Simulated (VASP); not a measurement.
The system is Cr.

```
CELL_PARAMETERS angstrom
-1.44195 1.44195 1.44195
1.44195 -1.44195 1.44195
1.44195 1.44195 -1.44195
ATOMIC_POSITIONS crystal
Cr 0.00000 0.00000 0.00000
```

- Program: VASP 6.6.1
- Task: relaxation of cell and atoms
- Functional: PBE
- Potentials or basis: VASP PAW PBE potentials, release 64 (Cr_pv)
- Cutoff: 500 eV
- k mesh: 10 × 10 × 10
- Occupations: gaussian, width 0.1 eV
- Spin: no spin polarisation

At the start: pressure -9.1 GPa; volume 11.99 Å³/atom.

Q: How do energy, volume and symmetry change on relaxing?

A: Over 3 steps the energy falls by 13.1 meV/atom and the volume is 11.55 Å³/atom (-3.7 %); space group Im-3m (No. 229, to 0.1 Å) before and after.

Step by step:
```tsv
step	energy change (eV)	largest force (eV/Å)	pressure (GPa)	volume (Å³)
1	0.0000	0.0000	-9.13	11.99
2	0.0253	0.0000	18.54	10.84
3	-0.0131	0.0000	-0.17	11.55
```

Final structure:
```
Cr
1.0
    -1.42415    1.42415    1.42415
     1.42415   -1.42415    1.42415
     1.42415    1.42415   -1.42415
Cr
1
Cartesian
  0.0000 0.0000 0.0000
```

Caveat: the run has no spin polarisation.

The PBE cell relaxation behind this took 14 s on one MPI rank of Intel Xeon 8481C. Launch command: `mpirun -np 1 vasp_std > vasp.out`. The host was shared with other jobs.
